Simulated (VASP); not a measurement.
Runs of VASP 6.6.1 on Ge. The structure is that of space group Fd-3m (No. 227), or close to it. The cells are those of the table. 

| level | cell | cutoff (eV) | gap on the mesh (eV) | pressure (GPa) |
| --- | --- | --- | --- | --- |
| r2SCAN | a = 3.971 Å, angles 60.0°, 2 atoms | 550 | (b) | 2.4 |
| r2SCAN | a = 4.012 Å, angles 60.0°, 2 atoms | 550 | 0.32 | 0.0 |
| PBE | a = 4.033 Å, angles 60.0°, 2 atoms | 500 | none | (a) |
| PBE | a = 4.074 Å, angles 60.0°, 2 atoms | 500 | none | 0.0 |
| r2SCAN | a = 4.091 Å, angles 60.0°, 2 atoms | 550 | none | -3.4 |
| PBE | a = 4.114 Å, angles 60.0°, 2 atoms | 500 | none | -1.5 |

Alike in all rows: task single point; potentials or basis VASP PAW PBE potentials, release 64 (Ge_d); no spin polarisation; k mesh 6 × 6 × 6; smearing fermi-dirac 0.02 eV.

Problem. Fill in the values left out.

Solution. (a) 1.9; (b) 0.52.

Caveats: semilocal functionals underestimate gaps, and a narrow one can read as zero (at least some runs); the PAW data sets were made with another functional, which shifts forces and pressure a little (at least some runs); the cell stands under tension (at least some runs).

A k mesh can miss the band edges, and the runs leave out spin-orbit coupling on Ge.

A gap of «none» marks levels without a gap at the run's occupations.

Wall times with 2 atoms in the input: PBE single point (3 runs), 17 to 20 s each; r2SCAN single point (3 runs), 51 to 87 s each. They ran on one MPI rank of various AMD EPYC and Intel Xeon processors. Launch command: `mpirun -np 1 vasp_std > vasp.out`. This isn't a like-for-like benchmark. The hosts were shared, so the times are rough.
